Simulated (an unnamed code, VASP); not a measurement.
**La2LuAs3: VASP beside the unnamed code**

```xyz
6
Lattice="-2.1649 2.1649 9.1246 2.1649 -2.1649 9.1246 2.1649 2.1649 -9.1246" Properties=species:S:1:pos:R:3 pbc="T T T"
La    0.0000    0.0000   15.2387
La    0.0000    0.0000    3.0105
As    0.0000    0.0000   12.0645
As    0.0000    0.0000    0.0000
As    0.0000    0.0000    6.1847
Lu    0.0000    0.0000    9.1246
```

Alike in both runs: task single point; functional PBE; k mesh 8 × 8 × 8; occupations fermi-dirac, width 0.02 eV; no spin polarisation.

|  | VASP | unnamed code |
| --- | --- | --- |
| version | VASP 6.6.1 | unnamed code |
| potentials or method | VASP PAW PBE potentials, release 64 (La, As, Lu) | plane waves, PAW |
| plane-wave cutoff (eV) | 520 | 420 |
| valence electrons in the cell | 62 | 92 |

The unnamed code gave:

* pressure (GPa): -1.9
* rms of the force components (eV/Å): 0.016

Problem. Which values does VASP return?

Solution. Pressure (GPa): -1.9; rms of the force components (eV/Å): 0.014.

VASP's potentials hold 62 valence electrons a cell and the unnamed code's 92, so a difference there can come from the potentials and not from the codes.

Spin-orbit coupling is off throughout.

Run times:

- unnamed code: 22 s of wall time on 2 threads of an Arm Neoverse V2, started by `dft run input.yaml --threads 2 --pin off --max-ram 3686MiB --backend cpu --events-out ev --progress --plain --runs-dir out`.

Each run was timed once on a shared host, so it is rough. A run may also have computed things that aren't shown. The unnamed code was a development build. These times show the scale of the cost.
